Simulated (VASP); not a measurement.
# Au (Fm-3m) in VASP: relaxation of cell and atoms with PBEsol

Aim: the relaxation of cell and atoms of Au with PBEsol.

Program: VASP 6.6.1. These are calculated values, not measurements. Logs are shortened: lines on timing, memory, paths and dates and some standing lists are left out, and cuts for length are marked.

## (1) The cell of the first run

Symmetry: Fm-3m, No. 225, cubic system. The conventional cell has a = 4.070 Å, b = 4.070 Å, c = 4.070 Å, α = 90.00°, β = 90.00°, γ = 90.00°. Au (site symmetry m-3m) has 12 Au at 2.88 Å within 3.8 Å.

## (2) Relaxation of cell and atoms, PBEsol

INCAR reads:

```
PREC = Accurate
ENCUT = 500
EDIFF = 1E-7
ISMEAR = 0
SIGMA = 0.05
LREAL = False
LASPH = True
NELM = 120
ALGO = Normal
ISIF = 3
LWAVE = False
LCHARG = False
GGA = PS
IBRION = 2
NSW = 60
EDIFFG = -0.02
GGA_COMPAT = False
NELMIN = 4
```

KPOINTS reads:

```
regular mesh
0
Gamma
  17 17 17
```

POSCAR reads:

```
Au
1.0
    0.0000000000      2.0350000000      2.0350000000
    2.0350000000      0.0000000000      2.0350000000
    2.0350000000      2.0350000000      0.0000000000
Au
1
Direct
    0.0000000000      0.0000000000      0.0000000000
```

Potentials or basis: VASP PAW PBE potentials, release 64 (Au).

Run with:

```console
cat potpaw_PBE.64/Au/POTCAR > POTCAR
mpirun -np 1 vasp_std > vasp.out
```

OUTCAR:

```text
PREC = Accurate
   ENCUT = 500
   EDIFF = 1E-7
   ISMEAR = 0
   LREAL = False
   LASPH = True
   NELM = 120
   ISIF = 3
   GGA = PS
   IBRION = 2
   NSW = 60
   EDIFFG = -0.02
   NELMIN = 4

 ion  position               nearest neighbor table
   1  0.000  0.000  0.000-

  LATTYP: Found a face centered cubic cell.
 ALAT       =     4.0700000000

  Lattice vectors:

 A1 = (   0.0000000000,   2.0350000000,   2.0350000000)
 A2 = (   2.0350000000,   0.0000000000,   2.0350000000)
 A3 = (   2.0350000000,   2.0350000000,   0.0000000000)

Analysis of symmetry for initial positions (statically):
=====================================================================
 Subroutine PRICEL returns:
 Original cell was already a primitive cell.

 Routine SETGRP: Setting up the symmetry group for a
 face centered cubic supercell.

 Subroutine GETGRP returns: Found 48 space group operations
 (whereof 48 operations were pure point group operations)
 out of a pool of 48 trial point group operations.

The static configuration has the point symmetry O_h .

Analysis of symmetry for dynamics (positions and initial velocities):
=====================================================================
 Subroutine PRICEL returns:
 Original cell was already a primitive cell.

 Routine SETGRP: Setting up the symmetry group for a
 face centered cubic supercell.

 Subroutine GETGRP returns: Found 48 space group operations
 (whereof 48 operations were pure point group operations)
 out of a pool of 48 trial point group operations.

The dynamic configuration has the point symmetry O_h .

 Subroutine INISYM returns: Found 48 space group operations
 (whereof 48 operations are pure point group operations),
 and found     1 'primitive' translations

----------------------------------------------------------------------------------------

                                     Primitive cell

  volume of cell :      16.8548

  direct lattice vectors                    reciprocal lattice vectors
     0.000000000  2.035000000  2.035000000    -0.245700246  0.245700246  0.245700246
     2.035000000  0.000000000  2.035000000     0.245700246 -0.245700246  0.245700246
     2.035000000  2.035000000  0.000000000     0.245700246  0.245700246 -0.245700246

  length of vectors
     2.877924599  2.877924599  2.877924599     0.425565309  0.425565309  0.425565309

  position of ions in fractional coordinates (direct lattice)
     0.000000000  0.000000000  0.000000000

  ion indices of the primitive-cell ions
   primitive index   ion index
                 1           1

----------------------------------------------------------------------------------------

 KPOINTS: regular mesh

Automatic generation of k-mesh.
 Grid dimensions read from file:
 generate k-points for:   17   17   17

 Generating k-lattice:

  Cartesian coordinates                     Fractional coordinates (reciprocal lattice)
    -0.014452956  0.014452956  0.014452956     0.058823529  0.000000000  0.000000000
     0.014452956 -0.014452956  0.014452956     0.000000000  0.058823529  0.000000000
     0.014452956  0.014452956 -0.014452956     0.000000000  0.000000000  0.058823529

  Length of vectors
     0.025033253  0.025033253  0.025033253

  Shift w.r.t. Gamma in fractional coordinates (k-lattice)
     0.000000000  0.000000000  0.000000000

 Subroutine IBZKPT returns following result:
 ===========================================

 Found    165 irreducible k-points:

 Following reciprocal coordinates:
            Coordinates               Weight
  0.000000  0.000000  0.000000      1.000000
  0.058824  0.000000  0.000000      8.000000
  0.117647  0.000000  0.000000      8.000000
  0.176471  0.000000  0.000000      8.000000
  0.235294  0.000000  0.000000      8.000000
  0.294118  0.000000  0.000000      8.000000
[... 16 lines left out ...]
 -0.176471  0.058824  0.000000     24.000000
 -0.117647  0.058824  0.000000     24.000000
 [... further k-points ...]
   k-points           NKPTS =    165   k-points in BZ     NKDIM =    165   number of bands    NBANDS=      9
   number of dos      NEDOS =    301   number of ions     NIONS =      1
   total plane-waves  NPLWV =  13824
   dimension x,y,z NGX =    24 NGY =   24 NGZ =   24
   dimension x,y,z NGXF=    48 NGYF=   48 NGZF=   48
   ions per type =               1
   NGX,Y,Z   is equivalent  to a cutoff of  13.86, 13.86, 13.86 a.u.
   NGXF,Y,Z  is equivalent  to a cutoff of  27.73, 27.73, 27.73 a.u.
 SYSTEM =  unknown system
   PREC   = accura    normal or accurate (medium, high low for compatibility)
   ISTART =      0    job   : 0-new  1-cont  2-samecut
   ICHARG =      2    charge: 1-file 2-atom 10-const
   ISPIN  =      1    spin polarized calculation?
   LNONCOLLINEAR =      F non collinear calculations
   LSORBIT =      F    spin-orbit coupling
   LASPH  =      T    aspherical Exc in radial PAW
   ENCUT  =  500.0 eV  36.75 Ry    6.06 a.u.   5.25  5.25  5.25*2*pi/ulx,y,z
   NELM   =    120;   NELMIN=  4; NELMDL= -5     # of ELM steps
   EDIFF  = 0.1E-06   stopping-criterion for ELM
   LREAL  =      F    real-space projection
   EDIFFG = -.2E-01   stopping-criterion for IOM
   NSW    =     60    number of steps for IOM
   IBRION =      2    ionic relax: 0-MD 1-quasi-New 2-CG
   NFREE  =      1    steps in history (QN), initial steepest desc. (CG)
   ISIF   =      3    stress and relaxation
   ISYM   =      2    0-nonsym 1-usesym 2-fastsym
   POTIM  = 0.5000    time-step for ionic-motion
   TEBEG  =    0.0;   TEEND  =   0.0 temperature during run
   PSTRESS=    0.0 pullay stress
   NELECT =      11.0000    total number of electrons
   NUPDOWN=      -1.0000    fix difference up-down
   EMIN   =  10.00;   EMAX   =-10.00  energy-range for DOS
   EFERMI =   0.00;   METHOD = LEGACY
   ISMEAR =     0;   SIGMA  =   0.05  broadening in eV -4-tet -1-fermi 0-gaus
   EFERMI_NEDOS =   21; number of points for ismear=-14 and -15
   IALGO  =     38    algorithm
   IMIX   =      4    mixing-type and parameters
     AMIX     =   0.40;   BMIX     =  1.00
     AMIX_MAG =   1.60;   BMIX_MAG =  1.00
  volume/ion in A,a.u.               =      16.85       113.74
  Fermi-wavevector in a.u.,A,eV,Ry     =   1.420032  2.683470 27.436005  2.016489
  Thomas-Fermi vector in A             =   2.540990
   LORBIT       =      0    0 simple, 1 ext, 2 COOP (PROOUT), +10 PAW based schemes
   GGA     = PS    functional components
   LHFCALC =     F    Hartree Fock is set to
   AEXX    =    0.0000 exact exchange contribution
   IVDW    =     0    specifies the selected vdW correction
   LEPSILON=     F    determine dielectric tensor
   LRPA    =     F    only Hartree local field effects (RPA)
 conjugate gradient relaxation of ions
 non-spin polarized calculation
 Gauss-broadening in eV      SIGMA  =   0.05
  energy-cutoff  :      500.00
  volume of cell :       16.85
 maximum number of plane-waves:       444
 NGX is ok and might be reduce to    24

--------------------------------------- Ionic step        1  -------------------------------------------

 number of electron      10.9999999 magnetization

 Free energy of the ion-electron system (eV)
  ---------------------------------------------------
  ext. energy  EPLUGINS =         0.00000000
  ---------------------------------------------------
  free energy    TOTEN  =        -3.92266101 eV

  energy without entropy =       -3.92207529  energy(sigma->0) =       -3.92236815

------------------------ aborting loop because EDIFF is reached ----------------------------------------

  FORCE on cell =-STRESS in cart. coord.  units (eV):
  Direction    XX          YY          ZZ          XY          YZ          ZX
  --------------------------------------------------------------------------------------
  -------------------------------------------------------------------------------------
  Total        0.1217480      0.1217480      0.1217480     -0.0000000      0.0000000     -0.0000000
  in kB       11.5730880     11.5730880     11.5730880     -0.0000000      0.0000000     -0.0000000
  external PRESSURE =      11.5730880 kB  Pullay stress =       0.0000000 kB

 VOLUME and BASIS-vectors are now :
 -----------------------------------------------------------------------------
  energy-cutoff  :      500.00
  volume of cell :       16.85
      direct lattice vectors                 reciprocal lattice vectors
     0.000000000  2.035000000  2.035000000    -0.245700246  0.245700246  0.245700246
     2.035000000  0.000000000  2.035000000     0.245700246 -0.245700246  0.245700246
     2.035000000  2.035000000  0.000000000     0.245700246  0.245700246 -0.245700246
[... 36 lines left out ...]
 POSITION                                       TOTAL-FORCE (eV/Angst)
 -----------------------------------------------------------------------------------
      0.00000      0.00000      0.00000         0.000000      0.000000      0.000000
 -----------------------------------------------------------------------------------
    total drift:                               -0.000000      0.000000      0.000000

  FREE ENERGIE OF THE ION-ELECTRON SYSTEM (eV)
  ---------------------------------------------------
  free  energy   TOTEN  =        -3.9219761396 eV

  energy  without entropy=       -3.9211975222  energy(sigma->0) =       -3.92158683

--------------------------------------- Ionic step        3  -------------------------------------------

 number of electron      11.0000000 magnetization

 Free energy of the ion-electron system (eV)
  ---------------------------------------------------
  ext. energy  EPLUGINS =         0.00000000
  ---------------------------------------------------
  free energy    TOTEN  =        -3.92305783 eV

  energy without entropy =       -3.92238619  energy(sigma->0) =       -3.92272201

 E-fermi :   9.4903     XC(G=0): -12.9123

 val. band max:        9.4817780204   @ k =  -0.4706   0.1176   0.0588
 cond. band min:       9.5029141897   @ k =  -0.2941   0.2353   0.0000
 fundamental gap:      0.0211361693
 Fermi energy:         9.4902713408

 k-point     1 :       0.0000    0.0000    0.0000
  band No.  band energies     occupation
      1      -0.6162      2.00000
      2       4.6446      2.00000
      3       4.6446      2.00000
      4       4.6446      2.00000
      5       6.1861      2.00000
      6       6.1861      2.00000
      7      23.8463      0.00000
      8      27.8666      0.00000
      9      27.8666      0.00000

 k-point     2 :       0.0588    0.0000    0.0000
  band No.  band energies     occupation
      1      -0.4947      2.00000
      2       4.6039      2.00000
      3       4.6869      2.00000
      4       4.6869      2.00000
      5       6.1665      2.00000
      6       6.1665      2.00000
      7      23.9919      0.00000
      8      27.0736      0.00000
      9      28.0125      0.00000
[... 253 lines left out ...]
 k-point    24 :      -0.1176    0.0588    0.0000
  band No.  band energies     occupation
      1       0.1257      2.00000
      2       4.4034      2.00000
      3       4.8714      2.00000
      4       4.8978      2.00000
      5       5.9735      2.00000
      6       6.2567      2.00000
      7      24.3589      0.00000
      8      24.9671      0.00000
      9      27.6908      0.00000

 [... further k-points ...]

------------------------ aborting loop because EDIFF is reached ----------------------------------------

  FORCE on cell =-STRESS in cart. coord.  units (eV):
  Direction    XX          YY          ZZ          XY          YZ          ZX
  --------------------------------------------------------------------------------------
  -------------------------------------------------------------------------------------
  Total        0.0002275      0.0002275      0.0002275      0.0000000      0.0000000     -0.0000000
  in kB        0.0214842      0.0214842      0.0214842      0.0000000      0.0000000     -0.0000000
  external PRESSURE =       0.0214842 kB  Pullay stress =       0.0000000 kB

 VOLUME and BASIS-vectors are now :
 -----------------------------------------------------------------------------
  energy-cutoff  :      500.00
  volume of cell :       16.97
      direct lattice vectors                 reciprocal lattice vectors
    -0.000000000  2.039473259  2.039473259    -0.245161341  0.245161341  0.245161341
     2.039473259  0.000000000  2.039473259     0.245161341 -0.245161341  0.245161341
     2.039473259  2.039473259  0.000000000     0.245161341  0.245161341 -0.245161341

 POSITION                                       TOTAL-FORCE (eV/Angst)
 -----------------------------------------------------------------------------------
      0.00000      0.00000      0.00000        -0.000000     -0.000000     -0.000000
 -----------------------------------------------------------------------------------
    total drift:                                0.000000      0.000000      0.000000

  FREE ENERGIE OF THE ION-ELECTRON SYSTEM (eV)
  ---------------------------------------------------
  free  energy   TOTEN  =        -3.9230578285 eV

  energy  without entropy=       -3.9223861891  energy(sigma->0) =       -3.92272201

 reached required accuracy - stopping structural energy minimisation
```

Run time: 20 s. Hardware: 1 thread of Intel Xeon 8481C, shared host; peak memory 0.16 GiB.

What came out:

```yaml
Free_energy: -3.9231 eV
Relaxed_volume: 16.97 Å³/atom
Relaxed_cell: a = 2.884 Å, b = 2.884 Å, c = 2.884 Å, α = 60.00°, β = 60.00°, γ = 60.00°
Space_group_after_relaxing_to_0.1_Å: Fm-3m (No. 225)
Energy_gained_by_relaxing: 0.4 meV/atom
Ionic_steps: 3
Pressure_after_relaxing: 0.0 GPa
Band_gap_on_the_k_mesh: zero (an odd number of electrons rules out a gap without spin polarisation)
```

Step by step:
```tsv
step	energy change (eV)	largest force (eV/Å)	pressure (GPa)	volume (Å³)
1	0.0000	0.0000	1.16	16.85
2	0.0007	0.0000	-1.82	17.15
3	-0.0004	0.0000	0.00	16.97
```

Final structure:
```
CELL_PARAMETERS angstrom
0.00000 2.03947 2.03947
2.03947 0.00000 2.03947
2.03947 2.03947 0.00000
ATOMIC_POSITIONS crystal
Au 0.00000 0.00000 0.00000
```

Caveat: the PAW data sets were made with another functional, which shifts forces and pressure a little; spin-orbit coupling is left out, which moves the levels of the heavy elements.

The gap in the log of VASP goes by the Fermi energy; the results here count the filled bands.